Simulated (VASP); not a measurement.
Write the native input for VASP 6.6.1 that does the following.

```
Task                   : single point
Functional             : PBEsol
Potentials or basis    : VASP PAW PBE potentials, release 64 (Li_sv)
Cutoff                 : 750 eV
k mesh                 : 6 × 6 × 2
Occupations            : methfessel-paxton, width 0.36 eV
Spin                   : no spin polarisation
Dipole correction      : no
Further INCAR settings : ALGO = Normal; EDIFF = 1e-06; NBANDS = 14
```

The structure of Li lies in POSCAR:

```
Li
1.0
    3.0343856762      0.0000000000      0.0000000000
   -1.5171928381      2.6278550805      0.0000000000
    0.0000000000      0.0000000000     10.2162076700
Li
4
Direct
    0.0000000000      0.0000000000      0.0000000000
    0.3333333333      0.6666666667      0.2500000000
    0.0000000000      0.0000000000      0.5000000000
    0.6666666667      0.3333333333      0.7500000000
```

This isn't the form of Li at room conditions, which is bcc.

These files were run (other wordings do the same):

INCAR

```
SYSTEM = Li
PREC = Accurate
ENCUT = 750
EDIFF = 1E-6
ISMEAR = 1
SIGMA = 0.36
LREAL = .FALSE.
LASPH = .TRUE.
NELM = 120
ALGO = Normal
ISIF = 2
LWAVE = .FALSE.
LCHARG = .FALSE.
GGA = PS
NBANDS = 14
GGA_COMPAT = .FALSE.
```

KPOINTS

```
regular mesh
0
G
  6 6 2
  0 0 0
```

Potentials or basis: VASP PAW PBE potentials, release 64 (Li_sv).

Command:

```sh
$ cat potpaw_PBE.64/Li_sv/POTCAR > POTCAR
$ mpirun -np 1 vasp_std > vasp.out
```

Results of the run:

The pressure is -0.2 GPa and the band gap on the k mesh is zero (bands 6 and 7 overlap by 4.15 eV).

Caveat: the k points lie up to 0.40 Å⁻¹ apart, too coarse for converged energies and pressures of a metal; the PAW data sets were made with another functional, which shifts forces and pressure a little.

Run time: 39 s on 1 thread of Intel Xeon 8259CL, with other jobs on the host, peak memory 0.25 GiB.
